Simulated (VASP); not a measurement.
# GeW3 (P6_3/mmc) in VASP: relaxation of cell and atoms with PBE

Aim: the relaxation of cell and atoms of GeW3 with PBE.

All numbers are computed with VASP 6.6.1; they aren't measurements. Logs are shortened: lines on timing, memory, paths and dates and some standing lists are left out, and cuts for length are marked.

## Step 1: The cell of the first run

The structure is hexagonal, space group P6_3/mmc (No. 194). The conventional cell has a = 5.572 Å, b = 5.572 Å, c = 4.680 Å, α = 90.00°, β = 90.00°, γ = 120.00°. Within 3.7 Å of Ge (site symmetry -6m2) lie 12 W at 2.79 to 2.85 Å. W (site symmetry mm2) has 8 W at 2.77 to 2.83 Å and 4 Ge at 2.79 to 2.85 Å within 3.6 Å.

## Step 2: Relaxation of cell and atoms, PBE

INCAR

```
SYSTEM = GeW3
PREC = Accurate
ENCUT = 500
EDIFF = 1E-7
ISMEAR = 0
SIGMA = 0.1
LREAL = .False.
LASPH = .True.
NELM = 120
ALGO = Normal
ISIF = 3
LWAVE = .False.
LCHARG = .False.
GGA = PE
IBRION = 2
NSW = 90
EDIFFG = -0.04
GGA_COMPAT = .False.
NELMIN = 4
```

KPOINTS

```
regular mesh
0
Gamma
  6 6 4
  0 0 0
```

POSCAR

```
GeW3
1.0
    5.5717365169      0.0000000000      0.0000000000
   -2.7858682585      4.8252653668      0.0000000000
    0.0000000000      0.0000000000      4.6795992249
Ge W
2 6
Direct
    0.3333333333      0.6666666667      0.2500000000
    0.6666666667      0.3333333333      0.7500000000
    0.8344725237      0.6689450474      0.2500000000
    0.1655274763      0.8344725237      0.7500000000
    0.3310549526      0.1655274763      0.2500000000
    0.1655274763      0.3310549526      0.7500000000
    0.8344725237      0.1655274763      0.2500000000
    0.6689450474      0.8344725237      0.7500000000
```

Potentials or basis: VASP PAW PBE potentials, release 64 (Ge_d, W_sv).

Launch:

```sh
$ cat potpaw_PBE.64/Ge_d/POTCAR potpaw_PBE.64/W_sv/POTCAR > POTCAR
$ mpirun -np 1 vasp_std > vasp.out
```

OUTCAR:

```text
SYSTEM = GeW3
   PREC = Accurate
   ENCUT = 500
   EDIFF = 1E-7
   ISMEAR = 0
   LREAL = .False.
   LASPH = .True.
   NELM = 120
   ISIF = 3
   GGA = PE
   IBRION = 2
   NSW = 90
   EDIFFG = -0.04
   NELMIN = 4

 ion  position               nearest neighbor table
   1  0.333  0.667  0.250-   3 2.79   5 2.79   7 2.79   7 2.79   3 2.79   5 2.79   4 2.85   4 2.85
                             8 2.85   8 2.85   6 2.85   6 2.85
   2  0.667  0.333  0.750-   6 2.79   8 2.79   4 2.79   4 2.79   6 2.79   8 2.79   7 2.85   7 2.85
                             5 2.85   5 2.85   3 2.85   3 2.85
   3  0.834  0.669  0.250-   5 2.77   7 2.77   1 2.79   1 2.79   5 2.80   7 2.80   4 2.83   4 2.83
                             8 2.83   8 2.83   2 2.85   2 2.85
   4  0.166  0.834  0.750-   8 2.77   6 2.77   2 2.79   2 2.79   8 2.80   6 2.80   3 2.83   3 2.83
                             5 2.83   5 2.83   1 2.85   1 2.85
   5  0.331  0.166  0.250-   3 2.77   7 2.77   1 2.79   1 2.79   3 2.80   7 2.80   4 2.83   4 2.83
                             6 2.83   6 2.83   2 2.85   2 2.85
   6  0.166  0.331  0.750-   8 2.77   4 2.77   2 2.79   2 2.79   8 2.80   4 2.80   7 2.83   7 2.83
                             5 2.83   5 2.83   1 2.85   1 2.85
   7  0.834  0.166  0.250-   5 2.77   3 2.77   1 2.79   1 2.79   5 2.80   3 2.80   6 2.83   6 2.83
                             8 2.83   8 2.83   2 2.85   2 2.85
   8  0.669  0.834  0.750-   6 2.77   4 2.77   2 2.79   2 2.79   6 2.80   4 2.80   7 2.83   7 2.83
                             3 2.83   3 2.83   1 2.85   1 2.85

  LATTYP: Found a hexagonal cell.
 ALAT       =     5.5717365169
 C/A-ratio  =     0.8398816438

  Lattice vectors:

 A1 = (   5.5717365169,   0.0000000000,   0.0000000000)
 A2 = (  -2.7858682585,   4.8252653668,   0.0000000000)
 A3 = (   0.0000000000,   0.0000000000,   4.6795992249)

Analysis of symmetry for initial positions (statically):
=====================================================================
 Subroutine PRICEL returns:
 Original cell was already a primitive cell.

 Routine SETGRP: Setting up the symmetry group for a
 hexagonal supercell.

 Subroutine GETGRP returns: Found 24 space group operations
 (whereof 12 operations were pure point group operations)
 out of a pool of 24 trial point group operations.

The static configuration has the point symmetry D_3d.
 The point group associated with its full space group is D_6h.

Analysis of symmetry for dynamics (positions and initial velocities):
=====================================================================
 Subroutine PRICEL returns:
 Original cell was already a primitive cell.

 Routine SETGRP: Setting up the symmetry group for a
 hexagonal supercell.

 Subroutine GETGRP returns: Found 24 space group operations
 (whereof 12 operations were pure point group operations)
 out of a pool of 24 trial point group operations.

The dynamic configuration has the point symmetry D_3d.
 The point group associated with its full space group is D_6h.

 Subroutine INISYM returns: Found 24 space group operations
 (whereof 12 operations are pure point group operations),
 and found     1 'primitive' translations

----------------------------------------------------------------------------------------

                                     Primitive cell

  volume of cell :     125.8115

  direct lattice vectors                    reciprocal lattice vectors
     5.571736517  0.000000000  0.000000000     0.179477259  0.103621244  0.000000000
    -2.785868258  4.825265367  0.000000000     0.000000000  0.207242488  0.000000000
     0.000000000  0.000000000  4.679599225     0.000000000  0.000000000  0.213693513

  length of vectors
     5.571736517  5.571736517  4.679599225     0.207242488  0.207242488  0.213693513

  position of ions in fractional coordinates (direct lattice)
     0.333333333  0.666666667  0.250000000
     0.666666667  0.333333333  0.750000000
     0.834472524  0.668945047  0.250000000
     0.165527476  0.834472524  0.750000000
     0.331054953  0.165527476  0.250000000
     0.165527476  0.331054953  0.750000000
     0.834472524  0.165527476  0.250000000
     0.668945047  0.834472524  0.750000000

  ion indices of the primitive-cell ions
   primitive index   ion index
                 1           1
                 2           2
                 3           3
                 4           4
                 5           5
                 6           6
                 7           7
                 8           8

----------------------------------------------------------------------------------------

 KPOINTS: regular mesh

Automatic generation of k-mesh.
 Grid dimensions read from file:
 generate k-points for:    6    6    4

 Generating k-lattice:

  Cartesian coordinates                     Fractional coordinates (reciprocal lattice)
     0.029912877  0.017270207  0.000000000     0.166666667  0.000000000  0.000000000
     0.000000000  0.034540415  0.000000000     0.000000000  0.166666667  0.000000000
     0.000000000  0.000000000  0.053423378     0.000000000  0.000000000  0.250000000

  Length of vectors
     0.034540415  0.034540415  0.053423378

  Shift w.r.t. Gamma in fractional coordinates (k-lattice)
     0.000000000  0.000000000  0.000000000

 Subroutine IBZKPT returns following result:
 ===========================================

 Found     21 irreducible k-points:

 Following reciprocal coordinates:
            Coordinates               Weight
  0.000000  0.000000  0.000000      1.000000
  0.166667  0.000000  0.000000      6.000000
  0.333333  0.000000  0.000000      6.000000
  0.500000  0.000000  0.000000      3.000000
  0.166667  0.166667  0.000000      6.000000
  0.333333  0.166667  0.000000     12.000000
[... 13 lines left out ...]
  0.333333  0.166667  0.500000     12.000000
  0.333333  0.333333  0.500000      2.000000
   k-points           NKPTS =     21   k-points in BZ     NKDIM =     21   number of bands    NBANDS=     67
   number of dos      NEDOS =    301   number of ions     NIONS =      8
   total plane-waves  NPLWV =  63504
   dimension x,y,z NGX =    42 NGY =   42 NGZ =   36
   dimension x,y,z NGXF=    84 NGYF=   84 NGZF=   72
   ions per type =               2   6
   NGX,Y,Z   is equivalent  to a cutoff of  12.53, 12.53, 12.79 a.u.
   NGXF,Y,Z  is equivalent  to a cutoff of  25.06, 25.06, 25.58 a.u.
 SYSTEM =  GeW3
   PREC   = accura    normal or accurate (medium, high low for compatibility)
   ISTART =      0    job   : 0-new  1-cont  2-samecut
   ICHARG =      2    charge: 1-file 2-atom 10-const
   ISPIN  =      1    spin polarized calculation?
   LNONCOLLINEAR =      F non collinear calculations
   LSORBIT =      F    spin-orbit coupling
   LASPH  =      T    aspherical Exc in radial PAW
   ENCUT  =  500.0 eV  36.75 Ry    6.06 a.u.  10.16 10.16  8.53*2*pi/ulx,y,z
   NELM   =    120;   NELMIN=  4; NELMDL= -5     # of ELM steps
   EDIFF  = 0.1E-06   stopping-criterion for ELM
   LREAL  =      F    real-space projection
   EDIFFG = -.4E-01   stopping-criterion for IOM
   NSW    =     90    number of steps for IOM
   IBRION =      2    ionic relax: 0-MD 1-quasi-New 2-CG
   NFREE  =      1    steps in history (QN), initial steepest desc. (CG)
   ISIF   =      3    stress and relaxation
   ISYM   =      2    0-nonsym 1-usesym 2-fastsym
   POTIM  = 0.5000    time-step for ionic-motion
   TEBEG  =    0.0;   TEEND  =   0.0 temperature during run
   PSTRESS=    0.0 pullay stress
   NELECT =     112.0000    total number of electrons
   NUPDOWN=      -1.0000    fix difference up-down
   EMIN   =  10.00;   EMAX   =-10.00  energy-range for DOS
   EFERMI =   0.00;   METHOD = LEGACY
   ISMEAR =     0;   SIGMA  =   0.10  broadening in eV -4-tet -1-fermi 0-gaus
   EFERMI_NEDOS =   21; number of points for ismear=-14 and -15
   IALGO  =     38    algorithm
   IMIX   =      4    mixing-type and parameters
     AMIX     =   0.40;   BMIX     =  1.00
     AMIX_MAG =   1.60;   BMIX_MAG =  1.00
  volume/ion in A,a.u.               =      15.73       106.13
  Fermi-wavevector in a.u.,A,eV,Ry     =   1.574855  2.976045 33.744757  2.480170
  Thomas-Fermi vector in A             =   2.675927
   LORBIT       =      0    0 simple, 1 ext, 2 COOP (PROOUT), +10 PAW based schemes
   GGA     = PE    functional components
   LHFCALC =     F    Hartree Fock is set to
   AEXX    =    0.0000 exact exchange contribution
   IVDW    =     0    specifies the selected vdW correction
   LEPSILON=     F    determine dielectric tensor
   LRPA    =     F    only Hartree local field effects (RPA)
 conjugate gradient relaxation of ions
 non-spin polarized calculation
 Gauss-broadening in eV      SIGMA  =   0.10
  energy-cutoff  :      500.00
  volume of cell :      125.81
 maximum number of plane-waves:      3239
 NGX is ok and might be reduce to    42

--------------------------------------- Ionic step        1  -------------------------------------------

 number of electron     112.0000049 magnetization

 Free energy of the ion-electron system (eV)
  ---------------------------------------------------
  ext. energy  EPLUGINS =         0.00000000
  ---------------------------------------------------
  free energy    TOTEN  =       -84.43594197 eV

  energy without entropy =      -84.41458481  energy(sigma->0) =      -84.42526339

------------------------ aborting loop because EDIFF is reached ----------------------------------------

  FORCE on cell =-STRESS in cart. coord.  units (eV):
  Direction    XX          YY          ZZ          XY          YZ          ZX
  --------------------------------------------------------------------------------------
  -------------------------------------------------------------------------------------
  Total       -0.0385545     -0.0385545      0.6923993      0.0000000     -0.0000000      0.0000000
  in kB       -0.4909815     -0.4909815      8.8175259      0.0000000     -0.0000000      0.0000000
  external PRESSURE =       2.6118543 kB  Pullay stress =       0.0000000 kB

 VOLUME and BASIS-vectors are now :
 -----------------------------------------------------------------------------
  energy-cutoff  :      500.00
  volume of cell :      125.81
      direct lattice vectors                 reciprocal lattice vectors
     5.571736517  0.000000000  0.000000000     0.179477259  0.103621244  0.000000000
    -2.785868258  4.825265367  0.000000000     0.000000000  0.207242488  0.000000000
     0.000000000  0.000000000  4.679599225     0.000000000  0.000000000  0.213693513
[... 127 lines left out ...]
 POSITION                                       TOTAL-FORCE (eV/Angst)
 -----------------------------------------------------------------------------------
     -0.00000      3.21672      1.17115        -0.000000      0.000000      0.000000
      2.78576      1.60836      3.51346         0.000000      0.000000      0.000000
      2.78576      3.24257      1.17115         0.000000     -0.015430     -0.000000
     -1.41526      4.03382      3.51346         0.013362     -0.007715      0.000000
      1.37049      0.79126      1.17115         0.013362      0.007715      0.000000
     -0.00000      1.58251      3.51346        -0.000000      0.015430      0.000000
      4.20102      0.79126      1.17115        -0.013362      0.007715     -0.000000
      1.41526      4.03382      3.51346        -0.013362     -0.007715     -0.000000
 -----------------------------------------------------------------------------------
    total drift:                                0.000000     -0.000000      0.000000

  FREE ENERGIE OF THE ION-ELECTRON SYSTEM (eV)
  ---------------------------------------------------
  free  energy   TOTEN  =       -84.4500216817 eV

  energy  without entropy=      -84.4308347172  energy(sigma->0) =      -84.44042820

--------------------------------------- Ionic step        5  -------------------------------------------

 number of electron     112.0000053 magnetization

 Free energy of the ion-electron system (eV)
  ---------------------------------------------------
  ext. energy  EPLUGINS =         0.00000000
  ---------------------------------------------------
  free energy    TOTEN  =       -84.45019526 eV

  energy without entropy =      -84.43080374  energy(sigma->0) =      -84.44049950

 E-fermi :  11.0585     XC(G=0): -13.3117

 val. band max:       11.0349303278   @ k =   0.1667   0.1667   0.5000
 cond. band min:      11.0805862122   @ k =   0.3333   0.0000   0.5000
 fundamental gap:      0.0456558844
 Fermi energy:        11.0585366234

 k-point     1 :       0.0000    0.0000    0.0000
  band No.  band energies     occupation
      1     -63.1309      2.00000
      2     -63.0514      2.00000
      3     -63.0372      2.00000
      4     -63.0372      2.00000
      5     -62.9983      2.00000
      6     -62.9983      2.00000
[... 1481 lines left out ...]
 POSITION                                       TOTAL-FORCE (eV/Angst)
 -----------------------------------------------------------------------------------
     -0.00000      3.21652      1.17230         0.000000      0.000000      0.000000
      2.78559      1.60826      3.51690         0.000000      0.000000      0.000000
      2.78559      3.24172      1.17230         0.000000     -0.000940     -0.000000
     -1.41462      4.03325      3.51690         0.000814     -0.000470      0.000000
      1.37096      0.79153      1.17230         0.000814      0.000470      0.000000
     -0.00000      1.58305      3.51690        -0.000000      0.000940      0.000000
      4.20021      0.79153      1.17230        -0.000814      0.000470     -0.000000
      1.41462      4.03325      3.51690        -0.000814     -0.000470     -0.000000
 -----------------------------------------------------------------------------------
    total drift:                                0.000000     -0.000000      0.000000

  FREE ENERGIE OF THE ION-ELECTRON SYSTEM (eV)
  ---------------------------------------------------
  free  energy   TOTEN  =       -84.4501952625 eV

  energy  without entropy=      -84.4308037428  energy(sigma->0) =      -84.44049950

 reached required accuracy - stopping structural energy minimisation
```

It took 11 min on 1 thread of Oxide Virtual Turin-like, shared host; peak memory 0.29 GiB.

Results:

- Free energy: -84.4502 eV
- Relaxed volume: 15.76 Å³/atom
- Relaxed cell: a = 5.571 Å, b = 5.571 Å, c = 4.689 Å, α = 90.00°, β = 90.00°, γ = 120.00°
- Space group after relaxing (to 0.1 Å): P6_3/mmc (No. 194)
- Energy gained by relaxing: 1.8 meV/atom
- Ionic steps: 5
- Pressure after relaxing: 0.2 GPa
- Band gap on the k mesh: zero (bands 56 and 57 overlap by 1.33 eV)

Stress tensor (GPa, compression positive):
```
0.29 0.00 0.00
0.00 0.29 0.00
0.00 0.00 0.04
```

The path:
| step | energy change (eV) | largest force (eV/Å) | pressure (GPa) | volume (Å³) |
| --- | --- | --- | --- | --- |
| 1 | 0.0000 | 0.3165 | 0.26 | 125.81 |
| 2 | -0.0135 | 0.0257 | -0.22 | 126.28 |
| 3 | -0.0138 | 0.0216 | -0.17 | 126.21 |
| 4 | -0.0141 | 0.0154 | 0.45 | 125.94 |
| 5 | -0.0143 | 0.0009 | 0.21 | 126.04 |

Final structure:
```yaml
crystal:
  lattice:
    - [5.57117, 0.00000, 0.00000]
    - [-2.78559, 4.82477, 0.00000]
    - [0.00000, 0.00000, 4.68920]
  atoms:
    - { symbol: Ge, position: [0.33333, 0.66667, 0.25000] }
    - { symbol: Ge, position: [0.66667, 0.33333, 0.75000] }
    - { symbol: W, position: [0.83595, 0.67189, 0.25000] }
    - { symbol: W, position: [0.16405, 0.83595, 0.75000] }
    - { symbol: W, position: [0.32811, 0.16405, 0.25000] }
    - { symbol: W, position: [0.16405, 0.32811, 0.75000] }
    - { symbol: W, position: [0.83595, 0.16405, 0.25000] }
    - { symbol: W, position: [0.67189, 0.83595, 0.75000] }
```

Levels at points of the mesh, in eV from the Fermi level:
```csv
k point,band 54,band 55,band 56,band 57,band 58,band 59
"(0.00, 0.00, 0.00)",-1.23,-1.20,0.82,0.82,0.98,1.36
"(0.50, 0.00, 0.00)",-0.86,-0.71,-0.45,-0.42,0.28,1.06
"(0.00, 0.00, 0.50)",-2.10,0.65,0.65,0.65,0.65,0.71
"(0.50, 0.00, 0.50)",-1.55,-0.12,-0.12,0.31,0.31,0.67
```

Caveat: spin-orbit coupling is left out, which moves the levels of the heavy elements.

The gap in the log of VASP goes by the Fermi energy; the results here count the filled bands.